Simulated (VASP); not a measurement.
Runs of VASP 6.6.1 on BN. The structure is that of space group P6_3/mmc (No. 194), or close to it. The cells are those of the table. 

```tsv
cell	gap on the mesh (eV)	pressure (GPa)
a = 2.441, b = 2.441, c = 6.661 Å, angles 90.0, 90.0, 120.0°, 4 atoms	4.40	23.8
a = 2.379, b = 2.379, c = 6.994 Å, angles 90.0, 90.0, 120.0°, 4 atoms	4.61	(a)
a = 2.567, b = 2.567, c = 6.994 Å, angles 90.0, 90.0, 120.0°, 4 atoms	4.22	-12.7
a = 2.441, b = 2.441, c = 6.994 Å, angles 90.0, 90.0, 120.0°, 4 atoms	4.48	(b)
a = 2.629, b = 2.629, c = 6.661 Å, angles 90.0, 90.0, 120.0°, 4 atoms	4.00	-25.6
```

Alike in all rows: task single point; level PBE; potentials or basis VASP PAW PBE potentials, release 64 (B, N); no spin polarisation; k mesh 12 × 12 × 4; cutoff (eV) 600; smearing gaussian 0.05 eV.

Problem. Estimate the missing entries.

Solution. (a) 47.0; (b) 22.3.

Caveats: this functional lacks dispersion, which binds layers or chains, so the pressure and a relaxed spacing across them are unreliable; the stress differs along the axes, from 3 to 34 GPa (at least some runs); the stress differs along the axes, from 1 to 70 GPa (at least some runs); the stress differs along the axes, from -20 to 1 GPa (at least some runs); the stress differs along the axes, from 1 to 33 GPa (at least some runs); the stress differs along the axes, from -39 to 2 GPa (at least some runs).

A k mesh can miss the band edges.

Run times: 5 timed runs behind this (PBE single point; inputs of 4 atoms) took 18 to 30 s of wall time each (median 29 s), on one MPI rank of Intel Xeon (Emerald Rapids) or Intel Xeon 8481C. Launch command: `mpirun -np 1 vasp_std > vasp.out`. The hosts were shared with other jobs.
